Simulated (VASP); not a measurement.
# Lu (P6_3/mmc) in VASP: further runs

The runs below take Lu through single point, with PBE.

Program: VASP 6.6.1. These are calculated values, not measurements. Logs are shortened: lines on timing, memory, paths and dates and some standing lists are left out, and cuts for length are marked.

### Step 1. The cell of the first run

Symmetry: P6_3/mmc, No. 194, hexagonal system. Conventional cell: a = 3.510 Å, b = 3.510 Å, c = 5.563 Å, α = 90.00°, β = 90.00°, γ = 120.00°. Within 4.5 Å of Lu (site symmetry -6m2) lie 12 Lu at 3.44 to 3.51 Å.

### Step 2. Single point, PBE

Input file INCAR:

```
ALGO = Normal ; EDIFF = 1E-6
ENCUT = 600 ; GGA = PE
GGA_COMPAT = False ; ISIF = 2
ISMEAR = 0 ; LASPH = True
LCHARG = False ; LREAL = False
LWAVE = False ; NBANDS = 32
NELM = 120 ; PREC = Accurate
SIGMA = 0.05
```

Input file KPOINTS:

```
k-points
0
Gamma
  12 12 6
```

Input file POSCAR:

```
Lu
1.0
    3.5100005570      0.0000000000      0.0000000000
   -1.7550002785      3.0397496497      0.0000000000
    0.0000000000      0.0000000000      5.5633508829
Lu
2
Direct
    0.3333333333      0.6666666667      0.7500000000
    0.6666666667      0.3333333333      0.2500000000
```

Potentials or basis: VASP PAW PBE potentials, release 64 (Lu).

Command:

```
> cat potpaw_PBE.64/Lu/POTCAR > POTCAR
> mpirun -np 1 vasp_std > vasp.out
```

OUTCAR:

```text
EDIFF = 1E-6
   ENCUT = 600
   GGA = PE
   ISIF = 2
   ISMEAR = 0
   LASPH = True
   LREAL = False
   NELM = 120
   PREC = Accurate

 ion  position               nearest neighbor table
   1  0.333  0.667  0.750-   2 3.44   2 3.44   2 3.44   2 3.44   2 3.44   2 3.44
   2  0.667  0.333  0.250-   1 3.44   1 3.44   1 3.44   1 3.44   1 3.44   1 3.44

  LATTYP: Found a hexagonal cell.
 ALAT       =     3.5100005570
 C/A-ratio  =     1.5850000000

  Lattice vectors:

 A1 = (   3.5100005570,   0.0000000000,   0.0000000000)
 A2 = (  -1.7550002785,   3.0397496497,   0.0000000000)
 A3 = (   0.0000000000,   0.0000000000,   5.5633508829)

Analysis of symmetry for initial positions (statically):
=====================================================================
 Subroutine PRICEL returns:
 Original cell was already a primitive cell.

 Routine SETGRP: Setting up the symmetry group for a
 hexagonal supercell.

 Subroutine GETGRP returns: Found 24 space group operations
 (whereof 12 operations were pure point group operations)
 out of a pool of 24 trial point group operations.

The static configuration has the point symmetry D_3d.
 The point group associated with its full space group is D_6h.

Analysis of symmetry for dynamics (positions and initial velocities):
=====================================================================
 Subroutine PRICEL returns:
 Original cell was already a primitive cell.

 Routine SETGRP: Setting up the symmetry group for a
 hexagonal supercell.

 Subroutine GETGRP returns: Found 24 space group operations
 (whereof 12 operations were pure point group operations)
 out of a pool of 24 trial point group operations.

The dynamic configuration has the point symmetry D_3d.
 The point group associated with its full space group is D_6h.

 Subroutine INISYM returns: Found 24 space group operations
 (whereof 12 operations are pure point group operations),
 and found     1 'primitive' translations

----------------------------------------------------------------------------------------

                                     Primitive cell

  volume of cell :      59.3583

  direct lattice vectors                    reciprocal lattice vectors
     3.510000557  0.000000000  0.000000000     0.284900240  0.164487230  0.000000000
    -1.755000279  3.039749650  0.000000000     0.000000000  0.328974460  0.000000000
     0.000000000  0.000000000  5.563350883     0.000000000  0.000000000  0.179747785

  length of vectors
     3.510000557  3.510000557  5.563350883     0.328974460  0.328974460  0.179747785

  position of ions in fractional coordinates (direct lattice)
     0.333333333  0.666666667  0.750000000
     0.666666667  0.333333333  0.250000000

  ion indices of the primitive-cell ions
   primitive index   ion index
                 1           1
                 2           2

----------------------------------------------------------------------------------------

 KPOINTS: k-points

Automatic generation of k-mesh.
 Grid dimensions read from file:
 generate k-points for:   12   12    6

 Generating k-lattice:

  Cartesian coordinates                     Fractional coordinates (reciprocal lattice)
     0.023741687  0.013707269  0.000000000     0.083333333 -0.000000000  0.000000000
     0.000000000  0.027414538  0.000000000     0.000000000  0.083333333  0.000000000
     0.000000000  0.000000000  0.029957964     0.000000000  0.000000000  0.166666667

  Length of vectors
     0.027414538  0.027414538  0.029957964

  Shift w.r.t. Gamma in fractional coordinates (k-lattice)
     0.000000000  0.000000000  0.000000000

 Subroutine IBZKPT returns following result:
 ===========================================

 Found     76 irreducible k-points:

 Following reciprocal coordinates:
            Coordinates               Weight
  0.000000  0.000000  0.000000      1.000000
  0.083333  0.000000  0.000000      6.000000
  0.166667  0.000000  0.000000      6.000000
  0.250000  0.000000  0.000000      6.000000
  0.333333  0.000000  0.000000      6.000000
  0.416667  0.000000  0.000000      6.000000
[... 16 lines left out ...]
  0.250000  0.000000  0.166667     12.000000
  0.333333  0.000000  0.166667     12.000000
 [... further k-points ...]
   k-points           NKPTS =     76   k-points in BZ     NKDIM =     76   number of bands    NBANDS=     32
   number of dos      NEDOS =    301   number of ions     NIONS =      2
   total plane-waves  NPLWV =  37632
   dimension x,y,z NGX =    28 NGY =   28 NGZ =   48
   dimension x,y,z NGXF=    56 NGYF=   56 NGZF=   96
   ions per type =               2
   NGX,Y,Z   is equivalent  to a cutoff of  13.26, 13.26, 14.34 a.u.
   NGXF,Y,Z  is equivalent  to a cutoff of  26.52, 26.52, 28.69 a.u.
 SYSTEM =  unknown system
   PREC   = accura    normal or accurate (medium, high low for compatibility)
   ISTART =      0    job   : 0-new  1-cont  2-samecut
   ICHARG =      2    charge: 1-file 2-atom 10-const
   ISPIN  =      1    spin polarized calculation?
   LNONCOLLINEAR =      F non collinear calculations
   LSORBIT =      F    spin-orbit coupling
   LASPH  =      T    aspherical Exc in radial PAW
   ENCUT  =  600.0 eV  44.10 Ry    6.64 a.u.   7.01  7.01 11.11*2*pi/ulx,y,z
   NELM   =    120;   NELMIN=  2; NELMDL= -5     # of ELM steps
   EDIFF  = 0.1E-05   stopping-criterion for ELM
   LREAL  =      F    real-space projection
   EDIFFG = 0.1E-04   stopping-criterion for IOM
   NSW    =      0    number of steps for IOM
   IBRION =     -1    ionic relax: 0-MD 1-quasi-New 2-CG
   NFREE  =      0    steps in history (QN), initial steepest desc. (CG)
   ISIF   =      2    stress and relaxation
   ISYM   =      2    0-nonsym 1-usesym 2-fastsym
   POTIM  = 0.5000    time-step for ionic-motion
   TEBEG  =    0.0;   TEEND  =   0.0 temperature during run
   PSTRESS=    0.0 pullay stress
   NELECT =      50.0000    total number of electrons
   NUPDOWN=      -1.0000    fix difference up-down
   EMIN   =  10.00;   EMAX   =-10.00  energy-range for DOS
   EFERMI =   0.00;   METHOD = LEGACY
   ISMEAR =     0;   SIGMA  =   0.05  broadening in eV -4-tet -1-fermi 0-gaus
   EFERMI_NEDOS =   21; number of points for ismear=-14 and -15
   IALGO  =     38    algorithm
   IMIX   =      4    mixing-type and parameters
     AMIX     =   0.40;   BMIX     =  1.00
     AMIX_MAG =   1.60;   BMIX_MAG =  1.00
  volume/ion in A,a.u.               =      29.68       200.28
  Fermi-wavevector in a.u.,A,eV,Ry     =   1.546100  2.921706 32.523725  2.390426
  Thomas-Fermi vector in A             =   2.651385
   LORBIT       =      0    0 simple, 1 ext, 2 COOP (PROOUT), +10 PAW based schemes
   GGA     = PE    functional components
   LHFCALC =     F    Hartree Fock is set to
   AEXX    =    0.0000 exact exchange contribution
   IVDW    =     0    specifies the selected vdW correction
   LEPSILON=     F    determine dielectric tensor
   LRPA    =     F    only Hartree local field effects (RPA)
 non-spin polarized calculation
 Gauss-broadening in eV      SIGMA  =   0.05
  energy-cutoff  :      600.00
  volume of cell :       59.36
 maximum number of plane-waves:      1999
 NGX is ok and might be reduce to    28

 number of electron      50.0000000 magnetization

 Free energy of the ion-electron system (eV)
  ---------------------------------------------------
  ext. energy  EPLUGINS =         0.00000000
  ---------------------------------------------------
  free energy    TOTEN  =        -9.04039592 eV

  energy without entropy =       -9.03624294  energy(sigma->0) =       -9.03831943

 E-fermi :   2.1456     XC(G=0): -10.5745

 val. band max:        2.1354954065   @ k =   0.4167   0.0833   0.3333
 cond. band min:       2.1564699761   @ k =   0.3333   0.0833   0.1667
 fundamental gap:      0.0209745696
 Fermi energy:         2.1455890837

 k-point     1 :       0.0000    0.0000    0.0000
  band No.  band energies     occupation
      1     -54.0845      2.00000
      2     -54.0539      2.00000
      3     -24.9976      2.00000
      4     -24.5999      2.00000
      5     -24.5999      2.00000
      6     -24.5260      2.00000
[... 24 lines left out ...]
     31       5.6404      0.00000
     32       5.6404      0.00000

 k-point     2 :       0.0833    0.0000    0.0000
  band No.  band energies     occupation
      1     -54.0830      2.00000
      2     -54.0533      2.00000
      3     -24.9873      2.00000
      4     -24.6214      2.00000
      5     -24.6071      2.00000
      6     -24.5486      2.00000
[... 24 lines left out ...]
     31       5.3929      0.00000
     32       5.4725      0.00000

 k-point     3 :       0.1667    0.0000    0.0000
  band No.  band energies     occupation
      1     -54.0788      2.00000
      2     -54.0518      2.00000
      3     -24.9577      2.00000
      4     -24.6803      2.00000
      5     -24.6264      2.00000
      6     -24.6094      2.00000
[... 24 lines left out ...]
     31       5.3777      0.00000
     32       5.6352      0.00000

 k-point     4 :       0.2500    0.0000    0.0000
  band No.  band energies     occupation
      1     -54.0729      2.00000
      2     -54.0500      2.00000
      3     -24.9132      2.00000
      4     -24.7610      2.00000
      5     -24.6896      2.00000
      6     -24.6517      2.00000
[... 24 lines left out ...]
     31       5.9450      0.00000
     32       6.3275      0.00000

 k-point     5 :       0.3333    0.0000    0.0000
  band No.  band energies     occupation
      1     -54.0664      2.00000
      2     -54.0487      2.00000
      3     -24.8606      2.00000
      4     -24.8421      2.00000
      5     -24.7668      2.00000
      6     -24.6761      2.00000
[... 584 lines left out ...]
     31       5.8461      0.00000
     32       5.8531      0.00000

 k-point    22 :       0.1667    0.0000    0.1667
  band No.  band energies     occupation
      1     -54.0770      2.00000
      2     -54.0536      2.00000
      3     -24.9345      2.00000
      4     -24.6713      2.00000
      5     -24.6304      2.00000
      6     -24.6205      2.00000
[... 24 lines left out ...]
     31       5.7983      0.00000
     32       5.8159      0.00000

 k-point    23 :       0.2500    0.0000    0.1667
  band No.  band energies     occupation
      1     -54.0713      2.00000
      2     -54.0516      2.00000
      3     -24.9055      2.00000
      4     -24.7438      2.00000
      5     -24.7084      2.00000
      6     -24.6450      2.00000
[... 24 lines left out ...]
     31       6.1144      0.00000
     32       6.3104      0.00000

 k-point    24 :       0.3333    0.0000    0.1667
  band No.  band energies     occupation
      1     -54.0652      2.00000
      2     -54.0499      2.00000
      3     -24.8982      2.00000
      4     -24.8033      2.00000
      5     -24.7679      2.00000
      6     -24.6687      2.00000
[... 24 lines left out ...]
     31       6.6824      0.00000
     32       7.0997      0.00000

 [... further k-points ...]

------------------------ aborting loop because EDIFF is reached ----------------------------------------

  FORCE on cell =-STRESS in cart. coord.  units (eV):
  Direction    XX          YY          ZZ          XY          YZ          ZX
  --------------------------------------------------------------------------------------
  -------------------------------------------------------------------------------------
  Total       -0.0903951     -0.0903951     -0.5154317      0.0000000      0.0000000      0.0000000
  in kB       -2.4399116     -2.4399116    -13.9123436      0.0000000      0.0000000      0.0000000
  external PRESSURE =      -6.2640556 kB  Pullay stress =       0.0000000 kB

 VOLUME and BASIS-vectors are now :
 -----------------------------------------------------------------------------
  energy-cutoff  :      600.00
  volume of cell :       59.36
      direct lattice vectors                 reciprocal lattice vectors
     3.510000557  0.000000000  0.000000000     0.284900240  0.164487230  0.000000000
    -1.755000279  3.039749650  0.000000000     0.000000000  0.328974460  0.000000000
     0.000000000  0.000000000  5.563350883     0.000000000  0.000000000  0.179747785

 POSITION                                       TOTAL-FORCE (eV/Angst)
 -----------------------------------------------------------------------------------
     -0.00000      2.02650      4.17251         0.000000      0.000000      0.000000
      1.75500      1.01325      1.39084        -0.000000     -0.000000      0.000000
 -----------------------------------------------------------------------------------
    total drift:                                0.000000     -0.000000      0.000000

  FREE ENERGIE OF THE ION-ELECTRON SYSTEM (eV)
  ---------------------------------------------------
  free  energy   TOTEN  =        -9.0403959186 eV

  energy  without entropy=       -9.0362429353  energy(sigma->0) =       -9.03831943
```

It took 3.1 min on 1 thread of Intel Xeon (Emerald Rapids), shared host; peak memory 0.3 GiB.

What came out:

- Free energy: -9.0404 eV
- Pressure: -0.6 GPa
- Band gap on the k mesh: zero (bands 25 and 26 overlap by 1.74 eV)

Levels at points of the mesh, in eV from the Fermi level:
```
           k point  band 23  band 24  band 25  band 26  band 27  band 28
(0.00, 0.00, 0.00)    -4.89    -2.40     0.52     2.20     2.20     2.48
(0.50, 0.00, 0.00)    -2.31    -1.36    -0.82    -0.32     1.51     1.93
(0.00, 0.00, 0.50)    -4.36    -4.36     1.15     1.15     2.13     2.13
(0.50, 0.00, 0.50)    -2.06    -2.06     0.08     0.08     1.33     1.33
```

Caveat: spin-orbit coupling is left out, which moves the levels of the heavy elements.

### Step 3. Single point, PBE

Input file INCAR:

```
SYSTEM = Lu
PREC = Accurate
ENCUT = 600
EDIFF = 1E-6
ISMEAR = 1
SIGMA = 0.025
LREAL = .False.
LASPH = .True.
NELM = 120
ALGO = Normal
ISIF = 2
LWAVE = .False.
LCHARG = .True.
GGA = PE
LELF = .True.
LVHAR = .True.
NBANDS = 32
GGA_COMPAT = .False.
```

Input file KPOINTS:

```
Automatic mesh
0
Gamma
  12 12 6
  0 0 0
```

POSCAR is that of step 2.

Potentials or basis: VASP PAW PBE potentials, release 64 (Lu).

Command:

```
> cat potpaw_PBE.64/Lu/POTCAR > POTCAR
> mpirun -np 1 vasp_std > vasp.out
```

Run time: 3.2 min. Hardware: 1 thread of Intel Xeon (Emerald Rapids), shared host; peak memory 0.3 GiB.

Results (log left out):

| Quantity | Value |
| --- | --- |
| Free energy | -9.0381 eV |
| Pressure | -0.7 GPa |
| Band gap on the k mesh | zero (bands 25 and 26 overlap by 1.74 eV) |

Stress tensor (GPa, compression positive):
```
-0.32  0.00  0.00
 0.00 -0.32  0.00
 0.00  0.00 -1.40
```

Levels at points of the mesh, in eV from the Fermi level:
| k point | band 21 | band 22 | band 23 | band 24 | band 25 | band 26 | band 27 | band 28 | band 29 | band 30 |
| --- | --- | --- | --- | --- | --- | --- | --- | --- | --- | --- |
| (0.00, 0.00, 0.00) | -4.90 | -4.89 | -4.88 | -2.40 | 0.52 | 2.21 | 2.21 | 2.49 | 2.90 | 2.90 |
| (0.50, 0.00, 0.00) | -4.91 | -4.89 | -2.30 | -1.35 | -0.81 | -0.32 | 1.52 | 1.93 | 2.30 | 6.14 |
| (0.00, 0.00, 0.50) | -4.89 | -4.89 | -4.36 | -4.36 | 1.15 | 1.15 | 2.14 | 2.14 | 2.14 | 2.14 |
| (0.50, 0.00, 0.50) | -4.91 | -4.91 | -2.05 | -2.05 | 0.09 | 0.09 | 1.34 | 1.34 | 3.38 | 3.38 |

Caveat: spin-orbit coupling is left out, which moves the levels of the heavy elements.

The gap in the log of VASP goes by the Fermi energy; the results here count the filled bands.